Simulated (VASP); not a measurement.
# Re (P6_3/mmc) in VASP: settings compared, part 2 of 2

VASP 6.6.1.

**4. Single point, PBE**

The input, INCAR:

```
SYSTEM = Re
ALGO = Normal
EDIFF = 1E-6
ENCUT = 600
GGA = PE
GGA_COMPAT = .False.
ISIF = 2
ISMEAR = 0
ISYM = 0
LASPH = .True.
LCHARG = .False.
LREAL = .False.
LWAVE = .False.
NBANDS = 14
NELM = 120
PREC = Accurate
SIGMA = 0.1
```

The input, KPOINTS:

```
Automatic mesh
0
Gamma
  1 6 6
  0 0 0.5
```

The input, POSCAR:

```
Re
1.0
    2.7653363785      0.0000000000      0.0000000000
   -1.3826681893      2.3948515538      0.0000000000
    0.0000000000      0.0000000000      4.4735766300
Re
2
Direct
    0.3333333333      0.6666666667      0.2500000000
    0.6666666667      0.3333333333      0.7500000000
```

Potentials or basis: VASP PAW PBE potentials, release 64 (Re).

Launch:

```console
$ cat potpaw_PBE.64/Re/POTCAR > POTCAR
$ mpirun -np 1 vasp_std > vasp.out
```

OUTCAR:

```text
SYSTEM = Re
   EDIFF = 1E-6
   ENCUT = 600
   GGA = PE
   ISIF = 2
   ISMEAR = 0
   ISYM = 0
   LASPH = .True.
   LREAL = .False.
   NELM = 120
   PREC = Accurate

 ion  position               nearest neighbor table
   1  0.333  0.667  0.250-   2 2.75   2 2.75   2 2.75   2 2.75   2 2.75   2 2.75
   2  0.667  0.333  0.750-   1 2.75   1 2.75   1 2.75   1 2.75   1 2.75   1 2.75

IMPORTANT INFORMATION: All symmetrisations will be switched off!
NOSYMM: (Re-)initialisation of all symmetry stuff for point group C_1.

----------------------------------------------------------------------------------------

                                     Primitive cell

  volume of cell :      29.6266

  direct lattice vectors                    reciprocal lattice vectors
     2.765336378  0.000000000  0.000000000     0.361619660  0.208781208  0.000000000
    -1.382668189  2.394851554  0.000000000     0.000000000  0.417562416  0.000000000
     0.000000000  0.000000000  4.473576630     0.000000000  0.000000000  0.223534787

  length of vectors
     2.765336378  2.765336379  4.473576630     0.417562416  0.417562416  0.223534787

  position of ions in fractional coordinates (direct lattice)
     0.333333333  0.666666667  0.250000000
     0.666666667  0.333333333  0.750000000

  ion indices of the primitive-cell ions
   primitive index   ion index
                 1           1
                 2           2

----------------------------------------------------------------------------------------

 KPOINTS: Automatic mesh

Automatic generation of k-mesh.
 Grid dimensions read from file:
 generate k-points for:    1    6    6

 Generating k-lattice:

  Cartesian coordinates                     Fractional coordinates (reciprocal lattice)
     0.361619660  0.208781208  0.000000000     1.000000000  0.000000000  0.000000000
     0.000000000  0.069593736  0.000000000     0.000000000  0.166666667  0.000000000
     0.000000000  0.000000000  0.037255798     0.000000000  0.000000000  0.166666667
[... 101 lines left out ...]
   LEPSILON=     F    determine dielectric tensor
   LRPA    =     F    only Hartree local field effects (RPA)
 non-spin polarized calculation
 Gauss-broadening in eV      SIGMA  =   0.10
  energy-cutoff  :      600.00
  volume of cell :       29.63
 maximum number of plane-waves:      1014
 NGX is ok and might be reduce to    24

 number of electron      14.0000000 magnetization

 Free energy of the ion-electron system (eV)
  ---------------------------------------------------
  ext. energy  EPLUGINS =         0.00000000
  ---------------------------------------------------
  free energy    TOTEN  =       -25.57743510 eV

  energy without entropy =      -25.55939966  energy(sigma->0) =      -25.56841738

 E-fermi :   7.5663     XC(G=0): -13.6558

 val. band max:        7.5482139185   @ k =   0.0000   0.5000   0.4167
 cond. band min:       7.6019669517   @ k =   0.0000  -0.3333   0.4167
 fundamental gap:      0.0537530332
 Fermi energy:         7.5662774922

 k-point     1 :       0.0000    0.0000    0.0833
  band No.  band energies     occupation
      1      -1.9157      2.00000
      2       1.4029      2.00000
      3       6.1484      2.00000
      4       6.2859      2.00000
      5       6.5664      2.00000
      6       7.1237      2.00000
      7       7.4461      1.91084
      8       7.9883      0.00000
      9       8.0435      0.00000
     10       8.1676      0.00000
     11      11.0389      0.00000
     12      11.2312      0.00000
     13      18.0515      0.00000
     14      21.9324      0.00000
[... 275 lines left out ...]
      1       0.7673      2.00000
      2       1.9226      2.00000
      3       4.4108      2.00000
      4       4.9641      2.00000
      5       5.8781      2.00000
      6       6.5167      2.00000
      7       6.8359      2.00000
      8       7.1563      2.00000
      9       9.7571      0.00000
     10       9.9448      0.00000
     11      10.7499      0.00000
     12      11.2337      0.00000
     13      22.1903      0.00000
     14      23.2072      0.00000

------------------------ aborting loop because EDIFF is reached ----------------------------------------

  FORCE on cell =-STRESS in cart. coord.  units (eV):
  Direction    XX          YY          ZZ          XY          YZ          ZX
  --------------------------------------------------------------------------------------
  -------------------------------------------------------------------------------------
  Total       -8.9891674      8.1746512      6.2261654      0.0000080     -0.0000071     -0.0000105
  in kB     -486.1257266    442.0774549    336.7051717      0.0004345     -0.0003821     -0.0005699
  external PRESSURE =      97.5523000 kB  Pullay stress =       0.0000000 kB

 VOLUME and BASIS-vectors are now :
 -----------------------------------------------------------------------------
  energy-cutoff  :      600.00
  volume of cell :       29.63
      direct lattice vectors                 reciprocal lattice vectors
     2.765336378  0.000000000  0.000000000     0.361619660  0.208781208  0.000000000
    -1.382668189  2.394851554  0.000000000     0.000000000  0.417562416  0.000000000
     0.000000000  0.000000000  4.473576630     0.000000000  0.000000000  0.223534787

 POSITION                                       TOTAL-FORCE (eV/Angst)
 -----------------------------------------------------------------------------------
     -0.00000      1.59657      1.11839        -0.000009      1.563778      0.000008
      1.38267      0.79828      3.35518         0.000009     -1.563778     -0.000008
 -----------------------------------------------------------------------------------
    total drift:                               -0.000021     -0.000160      0.000032

  FREE ENERGIE OF THE ION-ELECTRON SYSTEM (eV)
  ---------------------------------------------------
  free  energy   TOTEN  =       -25.5774350979 eV

  energy  without entropy=      -25.5593996611  energy(sigma->0) =      -25.56841738
```

Wall time 12 s (1 thread of Intel Xeon Platinum 8259CL at 2.50GHz (Skylake/Cascade Lake), shared host); peak memory 0.15 GiB.

Results:

```
Free energy            : -25.5774 eV
Pressure               : 9.8 GPa
Largest force          : 1.564 eV/Å
Band gap on the k mesh : zero (bands 7 and 8 overlap by 2.39 eV)
```

Forces in eV/Å, atoms in the order of the input:
```
Re   0.000  1.564  0.000
Re   0.000 -1.564  0.000
```

Stress tensor (GPa, compression positive):
```
-48.61   0.00   0.00
  0.00  44.21   0.00
  0.00   0.00  33.67
```

Levels at points of the mesh, in eV from the Fermi level:
```
           k point  band 4  band 5  band 6  band 7  band 8  band 9  band 10  band 11
(0.00, 0.00, 0.08)   -1.28   -1.00   -0.44   -0.12    0.42    0.48     0.60     3.47
```

Caveat: the k points lie up to 2.27 Å⁻¹ apart, too coarse for converged energies and pressures of a metal; spin-orbit coupling is left out, which moves the levels of the heavy elements; forces of over 1 eV/Å act on the atoms, so gaps and moduli don't describe the material at rest.

**5. Single point, revPBE+D3(BJ)**

The input, INCAR:

```
SYSTEM = Re
  PREC = Accurate
  ENCUT = 600
  EDIFF = 1E-6
  ISMEAR = 0
  SIGMA = 0.1
  LREAL = .False.
  LASPH = .True.
  NELM = 120
  ALGO = Normal
  ISIF = 2
  LWAVE = .False.
  LCHARG = .False.
  GGA = RE
  IVDW = 12
  NBANDS = 14
  GGA_COMPAT = .False.
```

The input, KPOINTS:

```
Automatic mesh
0
Gamma
  6 6 4
  0 0 0
```

POSCAR is that of step 4.

Launch:

```console
$ cat potpaw_PBE.64/Re/POTCAR > POTCAR
$ mpirun -np 1 vasp_std > vasp.out
```

Wall time 13 s (1 thread of Intel Xeon Platinum 8259CL at 2.50GHz (Skylake/Cascade Lake), shared host); peak memory 0.16 GiB.

It converged, with:

| Quantity | Value |
| --- | --- |
| Free energy | -26.2546 eV |
| Pressure | -7.0 GPa |
| Band gap on the k mesh | zero (bands 7 and 8 overlap by 2.74 eV) |
| Dispersion energy per atom | -1.181 eV |

Stress tensor (GPa, compression positive):
```
-7.16  0.00  0.00
 0.00 -7.16  0.00
 0.00  0.00 -6.70
```

Levels at points of the mesh, in eV from the Fermi level:
```csv
k point,band 3,band 4,band 5,band 6,band 7,band 8,band 9,band 10,band 11,band 12
"(0.00, 0.00, 0.00)",-1.56,-1.53,-1.53,-0.71,-0.71,0.23,0.23,0.59,3.35,3.35
"(0.50, 0.00, 0.00)",-5.18,-1.88,-1.71,-1.35,-0.59,3.96,4.33,4.49,6.02,7.03
"(0.00, 0.00, 0.50)",-2.35,-2.35,-1.65,-1.65,-1.65,-1.65,2.54,2.54,2.54,2.54
"(0.50, 0.00, 0.50)",-4.03,-4.03,0.42,0.42,0.93,0.93,4.27,4.27,4.75,4.75
```

Caveat: the k points lie up to 0.44 Å⁻¹ apart, too coarse for converged energies and pressures of a metal; the dispersion term is far too large for a dense solid, which distorts pressure and volume; the PAW data sets were made with another functional, which shifts forces and pressure a little; spin-orbit coupling is left out, which moves the levels of the heavy elements.

**6. Single point, PBE**

The input, INCAR:

```
SYSTEM = Re
PREC = Accurate
ENCUT = 600
EDIFF = 1E-6
ISMEAR = 0
SIGMA = 0.1
LREAL = .FALSE.
LASPH = .TRUE.
NELM = 120
ALGO = Normal
ISIF = 2
LWAVE = .FALSE.
LCHARG = .TRUE.
GGA = PE
LELF = .TRUE.
LVHAR = .TRUE.
NBANDS = 14
GGA_COMPAT = .FALSE.
```

The input, KPOINTS:

```
regular mesh
0
G
  7 7 4
  0 0 0
```

POSCAR is that of step 5.

Potentials or basis: VASP PAW PBE potentials, release 64 (Re).

Launch:

```console
$ cat potpaw_PBE.64/Re/POTCAR > POTCAR
$ mpirun -np 1 vasp_std > vasp.out
```

Run time: 16 s. Hardware: 1 thread of Intel Xeon Platinum 8259CL at 2.50GHz (Skylake/Cascade Lake), shared host; peak memory 0.15 GiB.

The run converged. Its results:

```
Free energy            : -24.8499 eV
Pressure               : 2.9 GPa
Band gap on the k mesh : zero (bands 7 and 8 overlap by 2.63 eV)
```

Stress tensor (GPa, compression positive):
```
1.85 0.00 0.00
0.00 1.85 0.00
0.00 0.00 5.01
```

Levels at points of the mesh, in eV from the Fermi level:
| k point | band 4 | band 5 | band 6 | band 7 | band 8 | band 9 | band 10 | band 11 |
| --- | --- | --- | --- | --- | --- | --- | --- | --- |
| (0.00, 0.00, 0.00) | -1.55 | -1.55 | -0.73 | -0.73 | 0.20 | 0.20 | 0.57 | 3.34 |
| (0.00, 0.00, 0.50) | -2.38 | -1.68 | -1.68 | -1.68 | -1.68 | 2.52 | 2.52 | 2.52 |

Caveat: the k points lie up to 0.37 Å⁻¹ apart, too coarse for converged energies and pressures of a metal; spin-orbit coupling is left out, which moves the levels of the heavy elements.

**7. Overview**

| level | k mesh | cutoff (eV) | gap on the mesh (eV) | pressure (GPa) | largest force (eV/Å) |
| --- | --- | --- | --- | --- | --- |
| PBE | 3 × 10 × 1, shifted | 600 | none | 4.7 | 0.44 |
| r2SCAN | 3 × 3 × 1, shifted | 660 | none | -0.8 | - |
| PBE | 1 × 6 × 6, shifted | 600 | none | 9.8 | 1.56 |
| revPBE+D3(BJ) | 6 × 6 × 4 | 600 | none | -7.0 | - |
| PBE | 7 × 7 × 4 | 600 | none | 2.9 | - |

Alike in all rows: task single point; potentials or basis VASP PAW PBE potentials, release 64 (Re); no spin polarisation; cell as given; smearing gaussian 0.1 eV.

Caveats: all runs use coarse meshes; spin-orbit coupling is left out, which moves the levels of the heavy elements; the PAW data sets were made with another functional, which shifts forces and pressure a little (at least some runs); forces of over 1 eV/Å act on the atoms, so gaps and moduli don't describe the material at rest (at least some runs); the dispersion term is far too large for a dense solid, which distorts pressure and volume (at least some runs).

Absolute energies hang on the potentials; compare differences alone.

The gap in the log of VASP goes by the Fermi energy; the results here count the filled bands.